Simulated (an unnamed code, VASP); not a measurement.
# LiF: VASP beside the unnamed code

Contents of INCAR:

```
SYSTEM = LiF
ALGO = Normal
EDIFF = 1E-6
EDIFFG = -0.025
ENCUT = 600
GGA = PE
IBRION = 2
ISIF = 3
ISMEAR = 0
LASPH = .True.
LCHARG = .False.
LREAL = .False.
LWAVE = .False.
NELM = 60
NSW = 80
PREC = Accurate
SIGMA = 0.1
```

KPOINTS

```
k-points
0
Gamma
  6 6 1
  0 0 0
```

Contents of POSCAR:

```
LiF
1.0
   -2.9598594212     -0.0498380801     -0.0329251721
    1.4367060218     -2.5317221690      0.0388368123
    0.1637515889     -0.1283054105     14.5210309786
Li F
6 6
Direct
    0.4677326131      0.4700226142      0.1691850099
    0.5063780958      0.5001758585      0.6650738292
   -0.0491381737      0.4657885216      0.3276891278
    0.0404980571      0.5240378886      0.8311451001
    0.5124674063      1.0275288391      0.0004567654
    0.5343163334      1.0058563003      0.5017506155
    0.0056724541      0.5194689711      0.0848955705
    0.0124100166      0.5234733854      0.5818856483
    0.4930112374      0.4586418228      0.4165241371
    0.4882695890      0.5023746034      0.9193800679
    0.0099737010      0.0145439338      0.2528109274
   -0.0215913302     -0.0119127389      0.7492032010
```

Input for the unnamed code:

```yaml
crystal:
  lattice:
    - [-2.9598594212, -0.0498380801, -0.0329251721]
    - [1.4367060218, -2.531722169, 0.0388368123]
    - [0.1637515889, -0.1283054105, 14.5210309786]
  atoms:
    - { symbol: Li, position: [0.4677326131, 0.4700226142, 0.1691850099] }
    - { symbol: Li, position: [0.5063780958, 0.5001758585, 0.6650738292] }
    - { symbol: Li, position: [-0.0491381737, 0.4657885216, 0.3276891278] }
    - { symbol: Li, position: [0.0404980571, 0.5240378886, 0.8311451001] }
    - { symbol: Li, position: [0.5124674063, 1.0275288391, 0.0004567654] }
    - { symbol: Li, position: [0.5343163334, 1.0058563003, 0.5017506155] }
    - { symbol: F, position: [0.0056724541, 0.5194689711, 0.0848955705] }
    - { symbol: F, position: [0.0124100166, 0.5234733854, 0.5818856483] }
    - { symbol: F, position: [0.4930112374, 0.4586418228, 0.4165241371] }
    - { symbol: F, position: [0.488269589, 0.5023746034, 0.9193800679] }
    - { symbol: F, position: [0.009973701, 0.0145439338, 0.2528109274] }
    - { symbol: F, position: [-0.0215913302, -0.0119127389, 0.749203201] }
basis:
  ecutwfc: 420
kpoints:
  mp_grid: { grid: [6, 6, 1] }
hamiltonian:
  xc: pbe
scf:
  occupations: { method: gaussian, width: 0.1 }
  lower_state_search: "off"
output:
  forces: true
  stress: true
  eigenvalues: true
relax:
  adjacent_minimum: "off"
  f_tol: 0.025
  max_steps: 60
  cell: { stress_tol: 0.25 }
```

Change from the starting cell: cell x2, atoms moved at random (sigma 0.05 Å) and cell strained at random (1.5 %), then relaxed without symmetry.

Alike in both runs: task relaxation of cell and atoms; functional PBE; k mesh 6 × 6 × 1; occupations gaussian, width 0.1 eV; no spin polarisation.

|  | VASP | unnamed code |
| --- | --- | --- |
| version | VASP 6.6.1 | unnamed code |
| potentials or method | VASP PAW PBE potentials, release 64 (Li_sv, F) | scalar-relativistic, plane waves, PAW |
| plane-wave cutoff (eV) | 600 | 420 |
| valence electrons in the cell | 60 | 60 |

VASP gave:

| Quantity | Value |
| --- | --- |
| gap on the k mesh at the Fermi level, each at its own relaxed structure (eV) | 8.93 |
| relaxed volume (Å³/atom) | 8.31 |
| relaxed length of the cell vector where the two differ most in proportion (Å) | 2.862 |

Task: Which values does the unnamed code return?

Result: gap on the k mesh at the Fermi level, each at its own relaxed structure (eV): 8.83; relaxed volume (Å³/atom): 8.42; relaxed length of the cell vector where the two differ most in proportion (Å): 2.877.

The k mesh is coarse, so the values compare programs but aren't converged. Noted on VASP's run: the cutoff is under 1.25 times that of the potentials, so the pressure is a little rough.

Run times:

- unnamed code: 120 s of wall time on 1 thread of an Arm Neoverse V1, started by `dft run input.yaml --threads 1 --pin off --max-ram 2560MiB --backend cpu --events-out ev --progress --plain --runs-dir out`.

Each run was timed once on a host shared with other jobs, which can slow it. The unnamed code's time covers its whole relaxation, of 13 steps. The unnamed code was a development build. These times show the scale of the cost.
